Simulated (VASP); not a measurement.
A run of VASP 6.6.1:

The input INCAR:

```
SYSTEM = Au
  ALGO = Normal
  EDIFF = 1E-6
  ENCUT = 500
  GGA_COMPAT = .False.
  ISIF = 2
  ISMEAR = -1
  LASPH = .True.
  LCHARG = .False.
  LREAL = .False.
  LWAVE = .False.
  NBANDS = 12
  NELM = 120
  PREC = Accurate
  SIGMA = 0.1
```

The input KPOINTS:

```
k-points
0
Gamma
  13 13 13
  0 0 0
```

POSCAR

```
Au
1.0
    0.0000000000      2.0229650835      2.0229650835
    2.0229650835      0.0000000000      2.0229650835
    2.0229650835      2.0229650835      0.0000000000
Au
1
Direct
    0.0000000000      0.0000000000      0.0000000000
```

Potentials or basis: VASP PAW LDA potentials, release 64 (Au).

Command:

```bash
$ cat potpaw_LDA.64/Au/POTCAR > POTCAR
$ mpirun -np 1 vasp_std > vasp.out
```

Hardware: 1 thread of Intel(R) Xeon(R) Processor (Emerald Rapids), on a shared host.

How long does it take, and how much memory?

Run time: 9.4 s on 1 thread of Intel(R) Xeon(R) Processor (Emerald Rapids) (shared host), peak memory 0.14 GiB. Counts: scf iterations 10, k points 84.
